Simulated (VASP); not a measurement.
Runs of VASP 6.6.1 on Sb. The structure is that of space group P6_3/mmc (No. 194), or close to it. The cells are those of the table. This isn't the form of Sb at room conditions, which is rhombohedral.

```csv
task,cell,gap on the mesh (eV),pressure (GPa)
single point,"a = 2.613, b = 2.613, c = 4.176 Å, angles 90.0, 90.0, 120.0°, 2 atoms",none,307.4
relaxation of cell and atoms,"relaxed from a = 3.418, b = 3.418, c = 5.536 Å, angles 90.0, 90.0, 120.0°, 2 atoms",none,0.0
single point,"a = 2.871, b = 2.871, c = 4.612 Å, angles 90.0, 90.0, 120.0°, 2 atoms",none,(a)
single point,"a = 2.737, b = 2.737, c = 4.397 Å, angles 90.0, 90.0, 120.0°, 2 atoms",none,178.1
single point,"a = 3.356, b = 3.356, c = 5.174 Å, angles 90.0, 90.0, 120.0°, 2 atoms",none,5.6
```

Alike in all rows: level PBE; potentials or basis VASP PAW PBE potentials, release 64 (Sb); no spin polarisation; k mesh 13 × 13 × 7; cutoff (eV) 500; smearing fermi-dirac 0.05 eV.

Problem. Fill in the values left out.

Solution. (a) 98.7.

Caveats: spin-orbit coupling is left out, which moves the levels of the heavy elements; the cell stands under pressure (at least some runs).

A k mesh can miss the band edges, and the runs leave out spin-orbit coupling on Sb.

A gap of «none» marks levels without a gap at the run's occupations.

Wall times with 2 atoms in the input: PBE single point (4 runs), 11 to 23 s each; PBE cell relaxation, 2.1 min. They ran on one MPI rank of Intel Xeon (Emerald Rapids) or Intel Xeon 8481C. Launch command: `mpirun -np 1 vasp_std > vasp.out`. Each time covers all that its run computed. The hosts were shared with other jobs, which can slow a run.
